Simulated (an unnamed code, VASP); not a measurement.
## Two plane-wave programs on Ca2Ge3N

File INCAR:

```
SYSTEM = Ca2Ge3N
PREC = Accurate
ENCUT = 520
EDIFF = 1E-7
ISMEAR = 0
SIGMA = 0.1
LREAL = .FALSE.
LASPH = .TRUE.
NELM = 100
ALGO = Normal
ISIF = 2
LWAVE = .FALSE.
LCHARG = .FALSE.
GGA = PE
NBANDS = 42
```

The input KPOINTS:

```
regular mesh
0
G
  6 6 2
  0 0 0
```

POSCAR

```
Ca2Ge3N
1.0
    4.1375939100      0.0000000000      0.0000000000
   -2.0687969500      3.5832614300      0.0000000000
    0.0000000000      0.0000000000      8.2199647600
Ca Ge N
2 3 1
Direct
    0.0000000000      0.0000000000      0.2450700000
    0.0000000000      0.0000000000      0.7549300000
    0.3333333300      0.6666666700      0.5000000000
    0.6666666700      0.3333333300      0.0000000000
    0.6666666700      0.3333333300      0.5000000000
    0.3333333300      0.6666666700      0.0000000000
```

Input for the unnamed code:

```yaml
crystal:
  lattice:
    - [4.13759391, 0.0, 0.0]
    - [-2.06879695, 3.58326143, 0.0]
    - [0.0, 0.0, 8.21996476]
  atoms:
    - { symbol: Ca, position: [0.0, 0.0, 0.24507] }
    - { symbol: Ca, position: [0.0, 0.0, 0.75493] }
    - { symbol: Ge, position: [0.33333333, 0.66666667, 0.5] }
    - { symbol: Ge, position: [0.66666667, 0.33333333, 0.0] }
    - { symbol: Ge, position: [0.66666667, 0.33333333, 0.5] }
    - { symbol: "N", position: [0.33333333, 0.66666667, 0.0] }
basis:
  ecutwfc: 420
kpoints:
  mp_grid: { grid: [6, 6, 2] }
hamiltonian:
  xc: pbe
scf:
  occupations: { method: gaussian, width: 0.1 }
  lower_state_search: "off"
output:
  forces: true
  stress: true
  eigenvalues: true
```

Change from the starting cell: species swapped into the Eu2Ge3Au type (P-6m2, No. 187).

Alike in both runs: task single point; functional PBE; k mesh 6 × 6 × 2; occupations gaussian, width 0.1 eV; no spin polarisation.

|  | VASP | unnamed code |
| --- | --- | --- |
| version | VASP 6.6.1 | unnamed code |
| potentials or method | VASP PAW PBE potentials, release 64 (Ca_sv, Ge_d, N) | scalar-relativistic, plane waves, PAW |
| plane-wave cutoff (eV) | 520 | 420 |
| valence electrons in the cell | 67 | 67 |

The unnamed code gave:

```
gap on the k mesh at the Fermi level (eV)                     : none
pressure (GPa)                                                : 0.4
traceless stress, the component that is largest in VASP (GPa) : 0.77
rms of the force components (eV/Å)                            : 0.246
```

Task: What did VASP give for the same quantities?

Result: gap on the k mesh at the Fermi level (eV): none; pressure (GPa): 0.5; traceless stress, the component that is largest in VASP (GPa): 0.78; rms of the force components (eV/Å): 0.248.

Atom by atom the forces differ by 0.002 eV/Å (rms over components). A gap of «none» marks a metal or a gap that the smearing closes. The functional is the same, so the differences come from potentials, cutoffs and numerics.

The k mesh is coarse, so the values compare programs but aren't converged.

How long it took:

- unnamed code: 7.8 s of wall time on 1 thread of an Intel Xeon Platinum 8259CL (Skylake/Cascade Lake), started by `dft run input.yaml --threads 1 --pin off --max-ram 2560MiB --backend cpu --events-out ev --progress --plain --runs-dir out`.

Each time is that of a single run on a host shared with other jobs, which can slow it. A time includes anything else that the run computed. The unnamed code was a development build.
